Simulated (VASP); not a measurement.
BeS, 2 atoms in the cell. It takes space group Imm2 (No. 44, orthorhombic). The conventional cell has a = 3.383 Å, b = 3.502 Å, c = 4.869 Å, α = 90.00°, β = 90.00°, γ = 90.00°. Be (site symmetry mm2) has 4 S at 2.09 to 2.12 Å within 2.8 Å. Within 2.8 Å of S (site symmetry mm2) lie 4 Be at 2.09 to 2.12 Å.  This cell differs from its parent crystal: shear xy strain +3.5%.

```yaml
Program: VASP 6.6.1
Task: single point
Functional: PBE
Potentials_or_basis: VASP PAW PBE potentials, release 64 (Be, S)
Cutoff: 520 eV
k_mesh: 6 × 6 × 6
Occupations: gaussian, width 0.01 eV
Spin: no spin polarisation
Dipole_correction: no
Further_INCAR_settings: ALGO = Normal; EDIFF = 1e-06; NBANDS = 11
```

Potentials or basis: VASP PAW PBE potentials, release 64 (Be, S).

Run with:

```console
$ cat potpaw_PBE.64/Be/POTCAR potpaw_PBE.64/S/POTCAR > POTCAR
$ mpirun -np 1 vasp_std > vasp.out
```

Hardware: 1 thread of Intel(R) Xeon(R) Platinum 8259CL CPU @ 2.50GHz (Skylake/Cascade Lake), on a shared host.

Task: How long does it take, and how much memory?

Result: It took 14 s on 1 thread of Intel(R) Xeon(R) Platinum 8259CL CPU @ 2.50GHz (Skylake/Cascade Lake), on a shared host, peak memory 0.15 GiB. Counts: scf iterations 12, k points 46.
